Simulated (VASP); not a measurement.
Write the native input for VASP 6.6.1 that does the following.

```
Task                   : single point
Functional             : PBE
Potentials or basis    : VASP PAW PBE potentials, release 64 (Mg)
Cutoff                 : 520 eV
k mesh                 : 6 × 6 × 6
Occupations            : gaussian, width 0.1 eV
Spin                   : no spin polarisation
Dipole correction      : no
Further INCAR settings : ALGO = Normal; EDIFF = 1e-06; NBANDS = 7
```

The structure of Mg lies in POSCAR:

```
Mg
1.0
    0.0000000000      4.1061380000      4.1061380000
    4.1061380000      0.0000000000      4.1061380000
    4.1061380000      4.1061380000      0.0000000000
Mg
1
Direct
    0.5000000000      0.5000000000      0.5000000000
```

These files were run (other wordings do the same):

INCAR

```
  ALGO = Normal
  EDIFF = 1E-6
  ENCUT = 520
  GGA = PE
  GGA_COMPAT = False
  ISIF = 2
  ISMEAR = 0
  LASPH = True
  LCHARG = False
  LREAL = False
  LWAVE = False
  NBANDS = 7
  NELM = 120
  PREC = Accurate
  SIGMA = 0.1
```

KPOINTS

```
k-points
0
Gamma
  6 6 6
```

Potentials or basis: VASP PAW PBE potentials, release 64 (Mg).

Command:

```bash
$ cat potpaw_PBE.64/Mg/POTCAR > POTCAR
$ mpirun -np 1 vasp_std > vasp.out
```

Results of the run:

The pressure is -0.2 GPa and the band gap on the k mesh is 1.99 eV, indirect (least direct gap 2.25 eV).

It took 25 s on 1 thread of AMD EPYC 7R43 64-Core Processor (Zen 3), on a shared host, peak memory 0.27 GiB.
